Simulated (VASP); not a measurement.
Wanted: the native input for a VASP 6.6.1 run.

- Task: single point
- Functional: PBEsol
- Potentials or basis: VASP PAW PBE potentials, release 64 (Na_pv, F)
- Cutoff: 600 eV
- k mesh: 10 × 10 × 10
- Occupations: gaussian, width 0.01 eV
- Spin: no spin polarisation
- Dipole correction: no
- Further INCAR settings: ALGO = Normal; EDIFF = 1e-06; NBANDS = 14

The structure of NaF lies in POSCAR:

```
NaF
1.0
    2.3785193017      0.0000000000      0.0000000000
    0.0000000000      2.3785193017      0.0000000000
    0.0000000000      0.0000000000      2.3785193017
Na F
1 1
Direct
    0.0000000000      0.0000000000      0.0000000000
    0.5000000000      0.5000000000      0.5000000000
```

One way to write it, as run:

INCAR

```
ALGO     = Normal         # electronic algorithm
EDIFF    = 1E-6           # SCF threshold, eV
ENCUT    = 600            # plane-wave cutoff, eV
GGA      = PS             # functional
GGA_COMPAT= False        
ISIF     = 2              # what is computed and relaxed
ISMEAR   = 0              # smearing method
LASPH    = True           # aspherical terms in the spheres
LCHARG   = True           # write CHGCAR
LELF     = True           # ELF
LREAL    = False          # projectors in reciprocal space
LVHAR    = True         
LWAVE    = False          # write WAVECAR
NBANDS   = 14             # bands
NELM     = 120            # most SCF steps
PREC     = Accurate       # precision mode
SIGMA    = 0.01           # smearing width, eV
```

KPOINTS

```
k-points
0
Gamma
  10 10 10
```

Potentials or basis: VASP PAW PBE potentials, release 64 (Na_pv, F).

Run with:

```console
$ cat potpaw_PBE.64/Na_pv/POTCAR potpaw_PBE.64/F/POTCAR > POTCAR
$ mpirun -np 1 vasp_std > vasp.out
```

Results of the run:

```yaml
Pressure: 90.4 GPa
Band_gap_on_the_k_mesh: 10.53 eV (least direct gap 11.08 eV)
```

Caveat: the cell stands under pressure; the PAW data sets were made with another functional, which shifts forces and pressure a little.

Wall time 7.5 s on 1 thread of AMD EPYC 7R13 Processor (Zen 3) (shared host), peak memory 0.09 GiB.
